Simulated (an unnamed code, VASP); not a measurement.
## AgI in VASP and in the unnamed code

```xyz
2
Lattice="0.0000 3.2579 3.2579 3.2579 0.0000 3.2579 3.2579 3.2579 0.0000" Properties=species:S:1:pos:R:3 pbc="T T T"
I     4.8869    4.8869    4.8869
Ag    0.0000    0.0000    0.0000
```

Alike in both runs: task single point; functional LDA; k mesh 7 × 7 × 7; occupations fermi-dirac, width 0.05 eV; no spin polarisation.

|  | VASP | unnamed code |
| --- | --- | --- |
| version | VASP 6.6.1 | unnamed code |
| potentials or method | VASP PAW LDA potentials, release 64 (I, Ag) | unnamed-code PAW |
| plane-wave cutoff (eV) | 500 | 420 |
| valence electrons in the cell | 18 | 36 |

```csv
,VASP,unnamed code,unnamed code less VASP
gap on the k mesh at the Fermi level (eV),1.09,1.05,-0.033
least direct gap on the mesh (eV),1.09,1.05,-0.033
pressure (GPa),-2.6,-2.6,-0.02
```

LDA's correlation is that of Perdew and Zunger in VASP and of Perdew and Wang (1992) in the unnamed code. VASP's potentials hold 18 valence electrons a cell and the unnamed code's 36, so a difference there can come from the potentials and not from the codes.

Neither program's run includes spin-orbit coupling. Noted on the unnamed code's run: odd divisions of the mesh miss points on the zone boundary, where band edges often lie, so the gap on the mesh can be too wide.

Time and hardware:

- unnamed code: 1.7 s of wall time on 1 thread of an Intel Xeon at 2.3 GHz, started by `dft run input.yaml --threads 1 --pin off --max-ram 3584MiB --backend cpu --events-out ev --progress --plain --runs-dir out`.

Each run was timed once on a host shared with other jobs, which can slow it. A time includes anything else that the run computed. The unnamed code was a development build.
